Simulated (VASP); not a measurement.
# ZrS (P1) in VASP: notebook

The runs below take ZrS through single point, with PBEsol.

Program: VASP 6.6.1. These are calculated values, not measurements. Logs are shortened: lines on timing, memory, paths and dates and some standing lists are left out, and cuts for length are marked.

**1. The cell of the first run**

The typed cell holds 2 atoms: a = 3.655 Å, b = 3.640 Å, c = 3.694 Å, α = 60.42°, β = 60.14°, γ = 59.95°.

**2. Single point, PBEsol**

Contents of INCAR:

```
SYSTEM = ZrS
ALGO     = Normal         ! electronic algorithm
EDIFF    = 1E-7           ! SCF threshold, eV
ENCUT    = 520            ! plane-wave cutoff, eV
GGA      = PS             ! functional
ISIF     = 2              ! what is computed and relaxed
ISMEAR   = 0              ! smearing method
LASPH    = .True.         ! aspherical terms in the spheres
LCHARG   = .False.        ! write CHGCAR
LREAL    = .False.        ! projectors in reciprocal space
LWAVE    = .False.        ! write WAVECAR
NBANDS   = 16             ! bands
NELM     = 80             ! most SCF steps
PREC     = Accurate       ! precision mode
SIGMA    = 0.1            ! smearing width, eV
```

Contents of KPOINTS:

```
k-points
0
Gamma
  4 4 4
  0 0 0
```

Contents of POSCAR:

```
ZrS
1.0
    0.0023080796      2.5902278765      2.5784757875
    2.5712696779      0.0047062676      2.5760775994
    2.6034255351      2.6199855458     -0.0274495897
Zr S
1 1
Direct
   -0.0346920541      0.0104428030     -0.0023085666
    0.5223744442      0.4693739948      0.4883330470
```

Potentials or basis: VASP PAW PBE potentials, release 64 (Zr_sv, S).

Launch:

```bash
> cat potpaw_PBE.64/Zr_sv/POTCAR potpaw_PBE.64/S/POTCAR > POTCAR
> mpirun -np 1 vasp_std > vasp.out
```

OUTCAR:

```text
SYSTEM = ZrS
   EDIFF = 1E-7
   ENCUT = 520
   GGA = PS
   ISIF = 2
   ISMEAR = 0
   LASPH = .True.
   LREAL = .False.
   NELM = 80
   PREC = Accurate

 ion  position               nearest neighbor table
   1  0.965  0.010  0.998-   2 2.46   2 2.48   2 2.56   2 2.64   2 2.72   2 2.73
   2  0.522  0.469  0.488-   1 2.46   1 2.48   1 2.56   1 2.64   1 2.72   1 2.73

  Warning from LATTYP: Got some problem with cell dimensions!
  Tried to take original basis but could not verify dimensions!
  LATTYP: Found a triclinic cell.
 ALAT       =     3.6548355867
 B/A-ratio  =     0.9958666290
 C/A-ratio  =     1.0074480859
 COS(alpha) =     0.0018468941
 COS(beta)  =     0.4931320666
 COS(gamma) =     0.5006896055

  Lattice vectors:

 A1 = (  -0.0023080796,  -2.5902278765,  -2.5784757875)
 A2 = (  -2.5712696779,  -0.0047062676,  -2.5760775994)
 A3 = (   2.6011174555,   0.0297576693,  -2.6059253772)

Analysis of symmetry for initial positions (statically):
=====================================================================
 Subroutine PRICEL returns:
 Original cell was already a primitive cell.

 Routine SETGRP: Setting up the symmetry group for a
 triclinic supercell.

 Subroutine GETGRP returns: Found  1 space group operations
 (whereof  1 operations were pure point group operations)
 out of a pool of  2 trial point group operations.

The static configuration has the point symmetry C_1 .

Analysis of symmetry for dynamics (positions and initial velocities):
=====================================================================
 Subroutine PRICEL returns:
 Original cell was already a primitive cell.

 Routine SETGRP: Setting up the symmetry group for a
 triclinic supercell.

 Subroutine GETGRP returns: Found  1 space group operations
 (whereof  1 operations were pure point group operations)
 out of a pool of  2 trial point group operations.

The dynamic configuration has the point symmetry C_1 .

 Subroutine INISYM returns: Found  1 space group operations
 (whereof  1 operations are pure point group operations),
 and found     1 'primitive' translations

----------------------------------------------------------------------------------------

                                     Primitive cell

  volume of cell :      34.8777

  direct lattice vectors                    reciprocal lattice vectors
     0.002308080  2.590227877  2.578475787    -0.193516478  0.194313297  0.192800311
     2.571269678  0.004706268  2.576077599     0.195731494 -0.192470475  0.193172505
[... 79 lines left out ...]
   ISPIN  =      1    spin polarized calculation?
   LNONCOLLINEAR =      F non collinear calculations
   LSORBIT =      F    spin-orbit coupling
   LASPH  =      T    aspherical Exc in radial PAW
   ENCUT  =  520.0 eV  38.22 Ry    6.18 a.u.   6.80  6.77  6.87*2*pi/ulx,y,z
   NELM   =     80;   NELMIN=  2; NELMDL= -5     # of ELM steps
   EDIFF  = 0.1E-06   stopping-criterion for ELM
   LREAL  =      F    real-space projection
   EDIFFG = 0.1E-05   stopping-criterion for IOM
   NSW    =      0    number of steps for IOM
   IBRION =     -1    ionic relax: 0-MD 1-quasi-New 2-CG
   NFREE  =      0    steps in history (QN), initial steepest desc. (CG)
   ISIF   =      2    stress and relaxation
   ISYM   =      2    0-nonsym 1-usesym 2-fastsym
   POTIM  = 0.5000    time-step for ionic-motion
   TEBEG  =    0.0;   TEEND  =   0.0 temperature during run
   PSTRESS=    0.0 pullay stress
   NELECT =      18.0000    total number of electrons
   NUPDOWN=      -1.0000    fix difference up-down
   EMIN   =  10.00;   EMAX   =-10.00  energy-range for DOS
   EFERMI =   0.00;   METHOD = LEGACY
   ISMEAR =     0;   SIGMA  =   0.10  broadening in eV -4-tet -1-fermi 0-gaus
   EFERMI_NEDOS =   21; number of points for ismear=-14 and -15
   IALGO  =     38    algorithm
   IMIX   =      4    mixing-type and parameters
     AMIX     =   0.40;   BMIX     =  1.00
     AMIX_MAG =   1.60;   BMIX_MAG =  1.00
  volume/ion in A,a.u.               =      17.44       117.68
  Fermi-wavevector in a.u.,A,eV,Ry     =   1.313156  2.481505 23.461590  1.724378
  Thomas-Fermi vector in A             =   2.443498
   LORBIT       =      0    0 simple, 1 ext, 2 COOP (PROOUT), +10 PAW based schemes
   GGA     = PS    functional components
   LHFCALC =     F    Hartree Fock is set to
   AEXX    =    0.0000 exact exchange contribution
   IVDW    =     0    specifies the selected vdW correction
   LEPSILON=     F    determine dielectric tensor
   LRPA    =     F    only Hartree local field effects (RPA)
 non-spin polarized calculation
 Gauss-broadening in eV      SIGMA  =   0.10
  energy-cutoff  :      520.00
  volume of cell :       34.88
 maximum number of plane-waves:       948
   NGX = 13   NGY = 13   NGZ = 13

 number of electron      18.0000000 magnetization

 Free energy of the ion-electron system (eV)
  ---------------------------------------------------
  ext. energy  EPLUGINS =         0.00000000
  ---------------------------------------------------
  free energy    TOTEN  =       -16.39659280 eV

  energy without entropy =      -16.38220222  energy(sigma->0) =      -16.38939751

 E-fermi :  10.9038     XC(G=0): -11.6262

 val. band max:       10.8657860341   @ k =   0.2500  -0.0000  -0.0000
 cond. band min:      10.9111516090   @ k =   0.2500   0.2500  -0.0000
 fundamental gap:      0.0453655749
 Fermi energy:        10.9037963361

 k-point     1 :       0.0000    0.0000    0.0000
  band No.  band energies     occupation
      1     -38.6674      2.00000
      2     -16.7014      2.00000
      3     -16.6784      2.00000
      4     -16.6653      2.00000
      5      -4.9538      2.00000
      6       7.1606      2.00000
[... 433 lines left out ...]
      3     -16.8255      2.00000
      4     -16.7613      2.00000
      5      -3.6855      2.00000
      6       3.9628      2.00000
[... 8 lines left out ...]
     15      17.6525      0.00000
     16      19.6193      0.00000

 [... further k-points ...]
[... 5 lines left out ...]
  --------------------------------------------------------------------------------------
  -------------------------------------------------------------------------------------
  Total        0.5225919      0.0931223     -0.2893590      0.1004284     -0.0094598      0.1525772
  in kB       24.0062920      4.2777547    -13.2922781      4.6133754     -0.4345556      7.0089367
  external PRESSURE =       4.9972562 kB  Pullay stress =       0.0000000 kB

 VOLUME and BASIS-vectors are now :
 -----------------------------------------------------------------------------
  energy-cutoff  :      520.00
  volume of cell :       34.88
      direct lattice vectors                 reciprocal lattice vectors
     0.002308080  2.590227877  2.578475787    -0.193516478  0.194313297  0.192800311
     2.571269678  0.004706268  2.576077599     0.195731494 -0.192470475  0.193172505
     2.603425535  2.619985546 -0.027449590     0.190966936  0.189920933 -0.190957489

 POSITION                                       TOTAL-FORCE (eV/Angst)
 -----------------------------------------------------------------------------------
      2.62649      5.11435      2.48854        -1.171992      1.049247      0.365762
      2.47943      2.63470      2.54267         1.171992     -1.049247     -0.365762
 -----------------------------------------------------------------------------------
    total drift:                               -0.000022     -0.000001      0.000035

  FREE ENERGIE OF THE ION-ELECTRON SYSTEM (eV)
  ---------------------------------------------------
  free  energy   TOTEN  =       -16.3965927959 eV

  energy  without entropy=      -16.3822022190  energy(sigma->0) =      -16.38939751
```

stdout:

```text
POSCAR found type information on POSCAR ZrS
 POSCAR found :  2 types and       2 ions
 scaLAPACK will be used
 -----------------------------------------------------------------------------
|                                                                             |
|                                                                             |
|     You enforced a specific xc type in the INCAR file but a different       |
|     I HOPE YOU KNOW WHAT YOU ARE DOING!                                     |
|                                                                             |
 -----------------------------------------------------------------------------

 LDA part: xc-table for (Slater+PW92), standard interpolation
 POSCAR, INCAR and KPOINTS ok, starting setup
 FFT: planning ... GRIDC
 FFT: planning ... GRID_SOFT
 FFT: planning ... GRID
 WAVECAR not read
 entering main loop
```

It took 18 s on 1 thread of Intel Xeon 6975P-C, shared host; peak memory 0.16 GiB.

What came out:

- Free energy: -16.3966 eV
- Pressure: 0.5 GPa
- Largest force: 1.615 eV/Å
- Band gap on the k mesh: zero (band 9 reaches 12.48 eV, above the bottom of band 10 at 9.87 eV)

Forces in eV/Å, atoms in the order of the input:
```
Zr  -1.172  1.049  0.366
S    1.172 -1.049 -0.366
```

Stress tensor (GPa, compression positive):
```
 2.40  0.46  0.70
 0.46  0.43 -0.04
 0.70 -0.04 -1.33
```

Caveat: the k points lie up to 0.53 Å⁻¹ apart; the PAW data sets were made with another functional, which shifts forces and pressure a little.

**3. Single point, PBEsol**

Contents of INCAR:

```
SYSTEM = ZrS
PREC = Accurate ; ENCUT = 520
EDIFF = 1E-7 ; ISMEAR = 0
SIGMA = 0.1 ; LREAL = .False.
LASPH = .True. ; NELM = 100
ALGO = Normal ; ISIF = 2
LWAVE = .False. ; LCHARG = .False.
GGA = PS ; NBANDS = 16
```

Contents of KPOINTS:

```
regular mesh
0
Gamma
  6 6 6
  0 0 0
```

POSCAR is that of step 2.

Potentials or basis: VASP PAW PBE potentials, release 64 (Zr_sv, S).

Launch:

```bash
> cat potpaw_PBE.64/Zr_sv/POTCAR potpaw_PBE.64/S/POTCAR > POTCAR
> mpirun -np 1 vasp_std > vasp.out
```

It took 49 s on 1 thread of Intel Xeon 6975P-C, shared host; peak memory 0.2 GiB.

Results (log left out):

```yaml
Free_energy: -16.3892 eV
Pressure: 0.9 GPa
Largest_force: 1.017 eV/Å
Band_gap_on_the_k_mesh: zero (band 9 reaches 12.44 eV, above the bottom of band 10 at 9.86 eV)
```

Forces on the atoms (eV/Å):
```
Zr  -0.773  0.617  0.239
S    0.773 -0.617 -0.239
```

Stress tensor (GPa, compression positive):
```
 3.01  0.68  0.54
 0.68  0.77  0.01
 0.54  0.01 -1.08
```

Levels at points of the mesh, in eV from the Fermi level:
| k point | band 5 | band 6 | band 7 | band 8 | band 9 | band 10 | band 11 | band 12 | band 13 | band 14 |
| --- | --- | --- | --- | --- | --- | --- | --- | --- | --- | --- |
| (0.00, 0.00, 0.00) | -15.98 | -3.86 | -3.81 | -3.77 | -1.55 | -1.21 | -0.99 | -0.51 | -0.35 | 2.05 |
| (0.50, 0.00, 0.00) | -14.31 | -8.20 | -6.24 | -6.11 | 1.38 | 1.55 | 1.79 | 2.18 | 5.48 | 5.88 |
| (0.00, 0.50, 0.00) | -14.30 | -8.20 | -6.20 | -6.06 | 1.29 | 1.50 | 1.85 | 2.04 | 5.30 | 5.50 |
| (0.50, 0.50, 0.00) | -15.09 | -6.33 | -4.95 | -4.61 | -3.02 | 0.65 | 2.44 | 2.50 | 2.99 | 3.41 |
| (0.00, 0.00, 0.50) | -14.33 | -8.20 | -6.01 | -5.91 | 1.25 | 1.37 | 1.75 | 1.90 | 5.16 | 5.22 |
| (0.50, 0.00, 0.50) | -15.09 | -6.32 | -4.85 | -4.46 | -3.25 | 0.59 | 2.38 | 2.49 | 2.92 | 3.46 |
| (0.00, 0.50, 0.50) | -15.08 | -6.27 | -4.81 | -4.54 | -3.27 | 0.61 | 2.37 | 2.49 | 2.88 | 3.47 |
| (0.50, 0.50, 0.50) | -14.29 | -8.20 | -6.16 | -5.96 | 1.25 | 1.37 | 1.90 | 1.91 | 5.08 | 5.30 |

Caveat: the PAW data sets were made with another functional, which shifts forces and pressure a little.

**4. Single point, PBEsol (atoms moved at random and the cell strained at random)**

Contents of INCAR:

```
SYSTEM = ZrS
PREC = Accurate
ENCUT = 520
EDIFF = 1E-7
ISMEAR = 0
SIGMA = 0.1
LREAL = .FALSE.
LASPH = .TRUE.
NELM = 80
ALGO = Normal
ISIF = 2
LWAVE = .FALSE.
LCHARG = .TRUE.
GGA = PS
LELF = .TRUE.
LVHAR = .TRUE.
NBANDS = 16
```

Contents of KPOINTS:

```
regular mesh
0
G
  10 10 10
  0 0 0
```

POSCAR is that of step 3.

Launch:

```bash
> cat potpaw_PBE.64/Zr_sv/POTCAR potpaw_PBE.64/S/POTCAR > POTCAR
> mpirun -np 1 vasp_std > vasp.out
```

Wall time 3.6 min (1 thread of Intel Xeon 6975P-C, shared host); peak memory 0.38 GiB.

The run converged. Its results:

```yaml
Free_energy: -16.4214 eV
Pressure: 0.7 GPa
Largest_force: 1.170 eV/Å
Band_gap_on_the_k_mesh: zero (band 9 reaches 12.45 eV, above the bottom of band 10 at 9.77 eV)
```

Forces on the atoms (eV/Å):
```
Zr  -0.874  0.729  0.272
S    0.874 -0.729 -0.272
```

Stress tensor (GPa, compression positive):
```
 2.94  0.14  0.55
 0.14  0.51  0.09
 0.55  0.09 -1.39
```

Levels at points of the mesh, in eV from the Fermi level:
```
           k point  band 6  band 7  band 8  band 9  band 10  band 11  band 12  band 13
(0.00, 0.00, 0.00)   -3.84   -3.80   -3.74   -1.53    -1.19    -0.96    -0.48    -0.33
(0.50, 0.00, 0.00)   -8.18   -6.22   -6.09    1.41     1.57     1.81     2.20     5.50
(0.00, 0.50, 0.00)   -8.18   -6.18   -6.04    1.31     1.53     1.87     2.06     5.33
(0.50, 0.50, 0.00)   -6.30   -4.94   -4.59   -2.99     0.67     2.47     2.54     3.02
(0.00, 0.00, 0.50)   -8.18   -5.98   -5.89    1.27     1.39     1.78     1.92     5.18
(0.50, 0.00, 0.50)   -6.30   -4.83   -4.45   -3.22     0.62     2.40     2.51     2.94
(0.00, 0.50, 0.50)   -6.25   -4.79   -4.52   -3.24     0.64     2.39     2.52     2.90
(0.50, 0.50, 0.50)   -8.18   -6.13   -5.94    1.27     1.40     1.93     1.94     5.10
```

Caveat: the cell differs from its parent crystal (atoms moved at random and the cell strained at random); the PAW data sets were made with another functional, which shifts forces and pressure a little.

**5. Single point, PBEsol**

Contents of INCAR:

```
ALGO = Normal
EDIFF = 1E-6
ENCUT = 520
GGA = PS
ISIF = 2
ISMEAR = 0
LASPH = T
LCHARG = T
LELF = T
LREAL = F
LVHAR = T
LWAVE = F
NBANDS = 16
NELM = 80
PREC = Accurate
SIGMA = 0.1
```

Contents of KPOINTS:

```
k-points
0
Gamma
  10 10 10
```

POSCAR is that of step 4.

Launch:

```bash
> cat potpaw_PBE.64/Zr_sv/POTCAR potpaw_PBE.64/S/POTCAR > POTCAR
> mpirun -np 1 vasp_std > vasp.out
```

It took 3.7 min on 1 thread of Intel Xeon 6975P-C, shared host; peak memory 0.38 GiB.

The run converged. Its results:

```
Free energy            : -16.4214 eV
Pressure               : 0.7 GPa
Largest force          : 1.170 eV/Å
Band gap on the k mesh : zero (band 9 reaches 12.45 eV, above the bottom of band 10 at 9.77 eV)
```

Forces on the atoms (eV/Å):
```
Zr  -0.874  0.729  0.272
S    0.874 -0.729 -0.272
```

Stress tensor (GPa, compression positive):
```
 2.94  0.15  0.56
 0.15  0.52  0.09
 0.56  0.09 -1.38
```

Levels at points of the mesh, in eV from the Fermi level:
| k point | band 6 | band 7 | band 8 | band 9 | band 10 | band 11 | band 12 | band 13 |
| --- | --- | --- | --- | --- | --- | --- | --- | --- |
| (0.00, 0.00, 0.00) | -3.84 | -3.80 | -3.74 | -1.53 | -1.19 | -0.96 | -0.48 | -0.33 |
| (0.50, 0.00, 0.00) | -8.18 | -6.22 | -6.09 | 1.41 | 1.57 | 1.81 | 2.20 | 5.50 |
| (0.00, 0.50, 0.00) | -8.18 | -6.18 | -6.03 | 1.31 | 1.53 | 1.87 | 2.06 | 5.33 |
| (0.50, 0.50, 0.00) | -6.30 | -4.93 | -4.59 | -2.99 | 0.67 | 2.47 | 2.54 | 3.02 |
| (0.00, 0.00, 0.50) | -8.18 | -5.98 | -5.89 | 1.27 | 1.39 | 1.78 | 1.92 | 5.18 |
| (0.50, 0.00, 0.50) | -6.30 | -4.83 | -4.45 | -3.22 | 0.62 | 2.40 | 2.51 | 2.94 |
| (0.00, 0.50, 0.50) | -6.25 | -4.79 | -4.52 | -3.24 | 0.64 | 2.39 | 2.52 | 2.90 |
| (0.50, 0.50, 0.50) | -8.18 | -6.13 | -5.94 | 1.27 | 1.40 | 1.92 | 1.94 | 5.10 |

Caveat: the PAW data sets were made with another functional, which shifts forces and pressure a little.

**6. The runs side by side**

| k mesh | gap on the mesh (eV) | pressure (GPa) | largest force (eV/Å) |
| --- | --- | --- | --- |
| 4 × 4 × 4 | none | 0.5 | 1.62 |
| 6 × 6 × 6 | none | 0.9 | 1.02 |
| 10 × 10 × 10 | none | 0.7 | 1.17 |

Alike in all rows: task single point; level PBEsol; potentials or basis VASP PAW PBE potentials, release 64 (Zr_sv, S); no spin polarisation; cell as given; cutoff (eV) 520; smearing gaussian 0.1 eV.

Caveats: some runs use coarse meshes; the PAW data sets were made with another functional, which shifts forces and pressure a little.

Total energies depend on the potentials used, so only differences within one code and one set of settings carry meaning.
